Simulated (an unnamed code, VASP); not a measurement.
**Two plane-wave programs on WSe2**

Contents of INCAR:

```
PREC = Accurate
ENCUT = 520
EDIFF = 1E-6
ISMEAR = 0
SIGMA = 0.05
LREAL = False
LASPH = True
NELM = 60
ALGO = Normal
ISIF = 2
LWAVE = False
LCHARG = False
GGA = PE
IVDW = 12
NBANDS = 35
```

KPOINTS

```
regular mesh
0
Gamma
  9 9 2
```

File POSCAR:

```
WSe2
1.0
    3.2790216039      0.0000000000      0.0000000000
   -1.6395108019      2.8397160085      0.0000000000
    0.0000000000      0.0000000000     12.7878979243
W Se
2 4
Direct
    0.0278586533      0.5680652575      0.2500000000
    0.6666666667      0.3333333333      0.7500000000
    0.3333333333      0.6666666667      0.6182859564
    0.6666666667      0.3333333333      0.1182859564
    0.3333333333      0.6666666667      0.8817140436
    0.6666666667      0.3333333333      0.3817140436
```

Input for the unnamed code:

```yaml
crystal:
  lattice:
    - [3.2790216039, 0.0, 0.0]
    - [-1.6395108019, 2.8397160085, 0.0]
    - [0.0, 0.0, 12.7878979243]
  atoms:
    - { symbol: W, position: [0.0278586533, 0.5680652575, 0.25] }
    - { symbol: W, position: [0.6666666667, 0.3333333333, 0.75] }
    - { symbol: Se, position: [0.3333333333, 0.6666666667, 0.6182859564] }
    - { symbol: Se, position: [0.6666666667, 0.3333333333, 0.1182859564] }
    - { symbol: Se, position: [0.3333333333, 0.6666666667, 0.8817140436] }
    - { symbol: Se, position: [0.6666666667, 0.3333333333, 0.3817140436] }
basis:
  ecutwfc: 420
kpoints:
  mp_grid: { grid: [9, 9, 2] }
hamiltonian:
  xc: pbe
  pseudopotentials: { kind: paw, paw: { folder: soft_1 } }
  dispersion: d3bj
scf:
  occupations: { method: gaussian, width: 0.05 }
output:
  forces: true
  stress: true
  eigenvalues: true
```

Alike in both runs: task single point; functional PBE; dispersion D3(BJ); k mesh 9 × 9 × 2; occupations gaussian, width 0.05 eV; no spin polarisation.

```csv
,VASP,unnamed code
version,VASP 6.6.1,unnamed code
potentials or method,"VASP PAW PBE potentials, release 64 (W_sv, Se)","scalar-relativistic, plane waves, PAW"
plane-wave cutoff (eV),520,420
valence electrons in the cell,52,92
```

```csv
,VASP,unnamed code,unnamed code less VASP
gap on the k mesh at the Fermi level (eV),none,none,-
pressure (GPa),25.7,25.3,-0.33
"traceless stress, the component that is largest in VASP (GPa)",27.72,27.61,-0.107
rms of the force components (eV/Å),6.235,6.217,-0.0175
```

Atom by atom the forces differ by 0.025 eV/Å (rms over components). A gap of «none» marks a metal or a gap that the smearing closes. VASP's potentials hold 52 valence electrons a cell and the unnamed code's 92, so a difference there can come from the potentials and not from the codes.

Spin-orbit coupling is off throughout.

Cost of the runs:

|  | unnamed code | VASP |
| --- | --- | --- |
| wall time | 56 s | not given |
| run on | 2 threads | 1 core |
| processor | Arm Neoverse N1 | Intel Xeon 6975P-C (Granite Rapids) |
| launch command | `dft run input.yaml --threads 2 --pin off --max-ram 4096MiB --backend cpu --events-out ev --progress --plain --runs-dir out` | `mpirun -np 1 vasp_std > vasp.out` |

Each time is that of a single run on a shared host, so it is rough. A time includes anything else that the run computed. The unnamed code was a development build. These times show the scale of the cost.
